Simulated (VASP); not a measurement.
# BP in VASP: relaxation of the atoms with PBE+D3(BJ)

Aim: the relaxation of the atoms of BP with PBE+D3(BJ).

Program: VASP 6.6.1. These are calculated values, not measurements. Logs are shortened: lines on timing, memory, paths and dates and some standing lists are left out, and cuts for length are marked.

## Step 1: The cell of the first run

The cell holds a slab with vacuum, 2 atoms: a = 3.142 Å, b = 3.190 Å, c = 28.000 Å, α = 90.00°, β = 90.00°, γ = 119.50°.

## Step 2: Relaxation of the atoms, PBE+D3(BJ) (strain along x -0.020)

File INCAR:

```
SYSTEM = BP
PREC = Accurate
ENCUT = 450
EDIFF = 1E-7
ISMEAR = 0
SIGMA = 0.02
LREAL = .False.
LASPH = .True.
NELM = 120
ALGO = Normal
ISIF = 2
LWAVE = .False.
LCHARG = .False.
LDIPOL = .True.
IDIPOL = 3
DIPOL = 0.5 0.5 0.500
GGA = PE
IVDW = 12
IBRION = 2
NSW = 60
EDIFFG = -0.01
GGA_COMPAT = .False.
NELMIN = 4
NELMDL = -8
```

File KPOINTS:

```
Automatic mesh
0
Gamma
  12 12 1
  0 0 0
```

File POSCAR:

```
BP
1.0
    3.1417035729      0.0000000000      0.0000000000
   -1.5708517865      2.7763215360      0.0000000000
    0.0000000000      0.0000000000     28.0000000000
B P
1 1
Direct
    0.3333333333      0.6666666667      0.5000000000
    0.6666666667      0.3333333333      0.5000000000
```

Potentials or basis: VASP PAW PBE potentials, release 64 (B, P).

Command:

```sh
$ cat potpaw_PBE.64/B/POTCAR potpaw_PBE.64/P/POTCAR > POTCAR
$ mpirun -np 1 vasp_std > vasp.out
```

OUTCAR:

```text
SYSTEM = BP
   PREC = Accurate
   ENCUT = 450
   EDIFF = 1E-7
   ISMEAR = 0
   LREAL = .False.
   LASPH = .True.
   NELM = 120
   ISIF = 2
   GGA = PE
   IVDW = 12
   IBRION = 2
   NSW = 60
   EDIFFG = -0.01
   NELMIN = 4
   NELMDL = -8
 IVDW          = 12

 ion  position               nearest neighbor table
   1  0.333  0.667  0.500-   2 1.82   2 1.82   2 1.85
   2  0.667  0.333  0.500-   1 1.82   1 1.82   1 1.85

  LATTYP: Found a base centered orthorhombic cell.
 ALAT       =     3.1417035729
 B/A-ratio  =     1.7673987832
 C/A-ratio  =     8.9123621469

  Lattice vectors:

 A1 = (   1.5708517865,  -2.7763215360,   0.0000000000)
 A2 = (   1.5708517864,   2.7763215360,   0.0000000000)
 A3 = (   0.0000000000,   0.0000000000,  28.0000000000)

Analysis of symmetry for initial positions (statically):
=====================================================================
 Subroutine PRICEL returns:
 Original cell was already a primitive cell.

 Routine SETGRP: Setting up the symmetry group for a
 base centered orthorhombic supercell.

 Subroutine GETGRP returns: Found  4 space group operations
 (whereof  4 operations were pure point group operations)
 out of a pool of  8 trial point group operations.

The static configuration has the point symmetry C_2v.

Analysis of symmetry for dynamics (positions and initial velocities):
=====================================================================
 Subroutine PRICEL returns:
 Original cell was already a primitive cell.

 Routine SETGRP: Setting up the symmetry group for a
 base centered orthorhombic supercell.

 Subroutine GETGRP returns: Found  4 space group operations
 (whereof  4 operations were pure point group operations)
 out of a pool of  8 trial point group operations.

The dynamic configuration has the point symmetry C_2v.

 Subroutine INISYM returns: Found  4 space group operations
 (whereof  4 operations are pure point group operations),
 and found     1 'primitive' translations

----------------------------------------------------------------------------------------

                                     Primitive cell

  volume of cell :     244.2266

  direct lattice vectors                    reciprocal lattice vectors
     3.141703573  0.000000000  0.000000000     0.318298648  0.180094414  0.000000000
    -1.570851787  2.776321536  0.000000000     0.000000000  0.360188828  0.000000000
     0.000000000  0.000000000 28.000000000     0.000000000  0.000000000  0.035714286

  length of vectors
     3.141703573  3.189911693 28.000000000     0.365715774  0.360188828  0.035714286

  position of ions in fractional coordinates (direct lattice)
     0.333333333  0.666666667  0.500000000
     0.666666667  0.333333333  0.500000000

  ion indices of the primitive-cell ions
   primitive index   ion index
                 1           1
                 2           2

----------------------------------------------------------------------------------------

 KPOINTS: Automatic mesh

Automatic generation of k-mesh.
 Grid dimensions read from file:
 generate k-points for:   12   12    1

 Generating k-lattice:

  Cartesian coordinates                     Fractional coordinates (reciprocal lattice)
     0.026524887  0.015007868  0.000000000     0.083333333 -0.000000000  0.000000000
     0.000000000  0.030015736  0.000000000     0.000000000  0.083333333  0.000000000
     0.000000000  0.000000000  0.035714286     0.000000000  0.000000000  1.000000000

  Length of vectors
     0.030476314  0.030015736  0.035714286

  Shift w.r.t. Gamma in fractional coordinates (k-lattice)
     0.000000000  0.000000000  0.000000000

 Subroutine IBZKPT returns following result:
 ===========================================

 Found     43 irreducible k-points:

 Following reciprocal coordinates:
            Coordinates               Weight
  0.000000  0.000000  0.000000      1.000000
  0.083333  0.000000  0.000000      4.000000
  0.166667 -0.000000  0.000000      4.000000
  0.250000 -0.000000  0.000000      4.000000
  0.333333  0.000000  0.000000      4.000000
  0.416667  0.000000  0.000000      4.000000
[... 16 lines left out ...]
  0.333333  0.166667  0.000000      4.000000
  0.416667  0.166667  0.000000      4.000000
 [... further k-points ...]
   k-points           NKPTS =     43   k-points in BZ     NKDIM =     43   number of bands    NBANDS=      8
   number of dos      NEDOS =    301   number of ions     NIONS =      2
   total plane-waves  NPLWV = 112896
   dimension x,y,z NGX =    24 NGY =   24 NGZ =  196
   dimension x,y,z NGXF=    48 NGYF=   48 NGZF=  392
   ions per type =               1   1
   NGX,Y,Z   is equivalent  to a cutoff of  12.70, 12.51, 11.64 a.u.
   NGXF,Y,Z  is equivalent  to a cutoff of  25.40, 25.02, 23.27 a.u.
 SYSTEM =  BP
   PREC   = accura    normal or accurate (medium, high low for compatibility)
   ISTART =      0    job   : 0-new  1-cont  2-samecut
   ICHARG =      2    charge: 1-file 2-atom 10-const
   ISPIN  =      1    spin polarized calculation?
   LNONCOLLINEAR =      F non collinear calculations
   LSORBIT =      F    spin-orbit coupling
   LASPH  =      T    aspherical Exc in radial PAW
   ENCUT  =  450.0 eV  33.07 Ry    5.75 a.u.   5.43  5.52 48.43*2*pi/ulx,y,z
   NELM   =    120;   NELMIN=  4; NELMDL= -8     # of ELM steps
   EDIFF  = 0.1E-06   stopping-criterion for ELM
   LREAL  =      F    real-space projection
   EDIFFG = -.1E-01   stopping-criterion for IOM
   NSW    =     60    number of steps for IOM
   IBRION =      2    ionic relax: 0-MD 1-quasi-New 2-CG
   NFREE  =      1    steps in history (QN), initial steepest desc. (CG)
   ISIF   =      2    stress and relaxation
   ISYM   =      2    0-nonsym 1-usesym 2-fastsym
   POTIM  = 0.5000    time-step for ionic-motion
   TEBEG  =    0.0;   TEEND  =   0.0 temperature during run
   PSTRESS=    0.0 pullay stress
   NELECT =       8.0000    total number of electrons
   NUPDOWN=      -1.0000    fix difference up-down
   EMIN   =  10.00;   EMAX   =-10.00  energy-range for DOS
   EFERMI =   0.00;   METHOD = LEGACY
   ISMEAR =     0;   SIGMA  =   0.02  broadening in eV -4-tet -1-fermi 0-gaus
   EFERMI_NEDOS =   21; number of points for ismear=-14 and -15
   IALGO  =     38    algorithm
   IMIX   =      4    mixing-type and parameters
     AMIX     =   0.40;   BMIX     =  1.00
     AMIX_MAG =   1.60;   BMIX_MAG =  1.00
  volume/ion in A,a.u.               =     122.11       824.06
  Fermi-wavevector in a.u.,A,eV,Ry     =   0.523810  0.989857  3.733125  0.274377
  Thomas-Fermi vector in A             =   1.543266
   LORBIT       =      0    0 simple, 1 ext, 2 COOP (PROOUT), +10 PAW based schemes
   GGA     = PE    functional components
   LHFCALC =     F    Hartree Fock is set to
   AEXX    =    0.0000 exact exchange contribution
   IVDW    =    12    specifies the selected vdW correction
   LEPSILON=     F    determine dielectric tensor
   LRPA    =     F    only Hartree local field effects (RPA)
 conjugate gradient relaxation of ions
 non-spin polarized calculation
 Gauss-broadening in eV      SIGMA  =   0.02
  energy-cutoff  :      450.00
  volume of cell :      244.23
 maximum number of plane-waves:      5401
 NGX is ok and might be reduce to    24
   NGX = 11   NGY = 11   NGZ = 97

 dipolmoment           0.000000      0.000000      0.000000 electrons x Angstroem

--------------------------------------- Ionic step        1  -------------------------------------------

 number of electron       8.0000000 magnetization

 Free energy of the ion-electron system (eV)
  ---------------------------------------------------
  ext. energy  EPLUGINS =         0.00000000
  ---------------------------------------------------
  free energy    TOTEN  =       -12.14785750 eV

  energy without entropy =      -12.14785750  energy(sigma->0) =      -12.14785750

------------------------ aborting loop because EDIFF is reached ----------------------------------------

 Edisp (eV)   -0.26256

 E8    (eV) :    -0.1032

  FORCE on cell =-STRESS in cart. coord.  units (eV):
  Direction    XX          YY          ZZ          XY          YZ          ZX
  --------------------------------------------------------------------------------------
  -------------------------------------------------------------------------------------
  Total       1.79108     0.29417    -0.00554    -0.00000     0.00000     0.00000
  in kB      11.74985     1.92979    -0.03632    -0.00000     0.00000     0.00000
  external pressure =        4.55 kB  Pullay stress =        0.00 kB
[... 61 lines left out ...]
  energy  without entropy=      -12.4071781460  energy(sigma->0) =      -12.40717815

--------------------------------------- Ionic step        3  -------------------------------------------

 number of electron       8.0000000 magnetization

 dipolmoment           0.000000      0.000000     -0.000000 electrons x Angstroem

 Free energy of the ion-electron system (eV)
  ---------------------------------------------------
  ext. energy  EPLUGINS =         0.00000000
  ---------------------------------------------------
  free energy    TOTEN  =       -12.14931405 eV

  energy without entropy =      -12.14931405  energy(sigma->0) =      -12.14931405

 E-fermi :  -3.7982     XC(G=0):  -1.5410

 val. band max:       -3.9052152979   @ k =   0.3333   0.3333   0.0000
 cond. band min:      -3.0318523283   @ k =   0.3333   0.3333   0.0000
 fundamental gap:      0.8733629696
 Fermi energy:        -3.7981979597

 k-point     1 :       0.0000    0.0000    0.0000
  band No.  band energies     occupation
      1     -17.7746      2.00000
      2      -8.2006      2.00000
      3      -5.6477      2.00000
      4      -5.4093      2.00000
      5      -0.2074      0.00000
      6       0.7460      0.00000
      7       0.9242      0.00000
      8       0.9550      0.00000
[... 243 lines left out ...]
 k-point    24 :       0.4167    0.1667    0.0000
  band No.  band energies     occupation
      1     -14.5827      2.00000
      2     -12.1212      2.00000
      3      -9.0410      2.00000
      4      -4.6179      2.00000
      5      -2.5177      0.00000
      6       0.9383      0.00000
      7       3.6340      0.00000
      8       4.2536      0.00000

 [... further k-points ...]

------------------------ aborting loop because EDIFF is reached ----------------------------------------

 vacuum level on the upper side and lower side of the slab       (xc-potential included)        -0.030        -0.030

 Edisp (eV)   -0.26255

 E8    (eV) :    -0.1032

  FORCE on cell =-STRESS in cart. coord.  units (eV):
  Direction    XX          YY          ZZ          XY          YZ          ZX
  --------------------------------------------------------------------------------------
  -------------------------------------------------------------------------------------
  Total       1.63638     0.41907    -0.00559    -0.00000     0.00000     0.00000
  in kB      10.73502     2.74921    -0.03665    -0.00000     0.00000     0.00000
  external pressure =        4.48 kB  Pullay stress =        0.00 kB
[... 17 lines left out ...]
  FREE ENERGIE OF THE ION-ELECTRON SYSTEM (eV)
  ---------------------------------------------------
  free  energy   TOTEN  =       -12.4118668514 eV

  energy  without entropy=      -12.4118668514  energy(sigma->0) =      -12.41186685

 reached required accuracy - stopping structural energy minimisation

 vacuum level on the upper side and lower side of the slab         1.131         1.131
```

Run time: 2.6 min. Hardware: 1 thread of Intel Xeon Platinum 8375C at 2.90GHz (Ice Lake), shared host; peak memory 0.38 GiB.

Results:

- Free energy: -12.4119 eV
- Energy gained by relaxing: 0.7 meV/atom
- Ionic steps: 3
- Band gap on the k mesh: 0.87 eV
- Dispersion energy per atom: -0.131 eV

The path:
```
step  energy change (eV)  largest force (eV/Å)  pressure (GPa)
   1              0.0000                0.2888            0.45
   2              0.0032                0.5299            0.45
   3             -0.0015                0.0001            0.45
```

Final structure:
```xyz
2
Lattice="3.1417 0.0000 0.0000 -1.5709 2.7763 0.0000 0.0000 0.0000 28.0000" Properties=species:S:1:pos:R:3 pbc="T T T"
B     0.0000    1.8559   14.0000
P     1.5709    0.9204   14.0000
```

Levels at points of the mesh, in eV from the valence-band top:
```
           k point  band 2  band 3  band 4  band 5  band 6  band 7
(0.00, 0.00, 0.00)   -4.30   -1.74   -1.50    3.70    4.65    4.83
(0.50, 0.00, 0.00)   -8.43   -3.76   -1.06    1.47    2.83    7.94
(0.00, 0.50, 0.00)   -8.47   -3.48   -1.18    1.40    3.23    7.80
```

Caveat: the cell differs from its parent crystal (strain along x -0.020).
